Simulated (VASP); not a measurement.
Here is a VASP 6.6.1 calculation.

Contents of INCAR:

```
SYSTEM = Be3Te2O
PREC = Accurate
ENCUT = 600
EDIFF = 1E-7
ISMEAR = 0
SIGMA = 0.15
LREAL = .FALSE.
LASPH = .TRUE.
NELM = 120
ALGO = Normal
ISIF = 3
LWAVE = .FALSE.
LCHARG = .FALSE.
GGA = PE
IBRION = 2
NSW = 36
EDIFFG = -0.08
GGA_COMPAT = .FALSE.
NELMIN = 4
```

KPOINTS

```
Automatic mesh
0
G
  3 3 3
  0 0 0
```

The input POSCAR:

```
Be3Te2O
1.0
    2.6927539000      1.5546621900      3.7893696600
   -2.6927539000      1.5546621900      3.7893696600
    0.0000000000     -3.1093243700      3.7893696600
Be Te O
3 2 1
Direct
    0.0000000000      0.0000000000      0.5000000000
    0.5000000000      0.0000000000      0.0000000000
    0.0000000000      0.5000000000      0.0000000000
    0.6297956100      0.6297956100      0.6297956100
    0.3702043900      0.3702043900      0.3702043900
    0.0000000000      0.0000000000      0.0000000000
```

Potentials or basis: VASP PAW PBE potentials, release 64 (Be, Te, O).

The run is started by

```bash
$ cat potpaw_PBE.64/Be/POTCAR potpaw_PBE.64/Te/POTCAR potpaw_PBE.64/O/POTCAR > POTCAR
$ mpirun -np 1 vasp_std > vasp.out
```

(1) Estimate the space group after relaxing (to 0.1 Å).

(2) Predict the relaxed volume.

(3) What does it give for the band gap on the k mesh?

Answers

(1) R-3m (No. 166).

(2) 18.24 Å³/atom.

(3) 0.63 eV (least direct gap 1.75 eV).

Caveat: the k points lie up to 0.44 Å⁻¹ apart in the final cell; semilocal functionals underestimate gaps, and a narrow one can read as zero; spin-orbit coupling is left out, which moves the levels of the heavy elements.

Timing: the PBE cell relaxation behind this (6 atoms in its input) took 8.2 min of wall time on one MPI rank of Intel Xeon (Emerald Rapids). The host was shared with other jobs, which can slow a run.
